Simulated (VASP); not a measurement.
Wanted: the native input for a VASP 6.6.1 run.

```yaml
Task: relaxation of shape and atoms at fixed volume
Functional: PBEsol
Potentials_or_basis: VASP PAW PBE potentials, release 64 (Ti_sv, O)
Cutoff: 600 eV
k_mesh: 12 × 12 × 8
Occupations: gaussian, width 0.1 eV
Spin: no spin polarisation
Dipole_correction: no
Further_INCAR_settings: ALGO = Normal; EDIFF = 1e-07; IBRION = 2; EDIFFG = -0.01; NSW = 50; ISIF = 4
```

The structure of Ti3O lies in POSCAR:

```
Ti3O
1.0
    5.0143244286      0.0000000000      0.0000000000
   -2.5071622143      4.3425323380      0.0000000000
    0.0000000000      0.0000000000      4.7968670424
Ti O
6 2
Direct
    0.0000000000      0.6708131062      0.7500000000
    0.0000000000      0.3291868938      0.2500000000
    0.6708131062      0.0000000000      0.7500000000
    0.6708131062      0.6708131062      0.2500000000
    0.3291868938      0.3291868938      0.7500000000
    0.3291868938      0.0000000000      0.2500000000
    0.0000000000      0.0000000000      0.5000000000
    0.0000000000      0.0000000000      0.0000000000
```

The input as run:

INCAR

```
PREC     = Accurate       # precision mode
ENCUT    = 600            # plane-wave cutoff, eV
EDIFF    = 1E-7           # SCF threshold, eV
ISMEAR   = 0              # smearing method
SIGMA    = 0.1            # smearing width, eV
LREAL    = False          # projectors in reciprocal space
LASPH    = True           # aspherical terms in the spheres
NELM     = 120            # most SCF steps
ALGO     = Normal         # electronic algorithm
ISIF     = 4              # what is computed and relaxed
LWAVE    = False          # write WAVECAR
LCHARG   = False          # write CHGCAR
GGA      = PS             # functional
IBRION   = 2              # ionic algorithm
NSW      = 50             # ionic steps
EDIFFG   = -0.01          # ionic threshold
GGA_COMPAT= False        
NELMIN   = 4
```

KPOINTS

```
Automatic mesh
0
Gamma
  12 12 8
```

Potentials or basis: VASP PAW PBE potentials, release 64 (Ti_sv, O).

Run with:

```sh
$ cat potpaw_PBE.64/Ti_sv/POTCAR potpaw_PBE.64/O/POTCAR > POTCAR
$ mpirun -np 1 vasp_std > vasp.out
```

It gave:

```
Energy gained by relaxing : 1.3 meV/atom
Ionic steps               : 5
Pressure after relaxing   : 5.0 GPa
Band gap on the k mesh    : zero (bands 42 and 43 overlap by 0.73 eV)
```

Caveat: the PAW data sets were made with another functional, which shifts forces and pressure a little.

Run time: 25 min on 1 thread of Intel(R) Xeon(R) Platinum 8559C (Emerald Rapids), with other jobs on the host, peak memory 0.55 GiB.
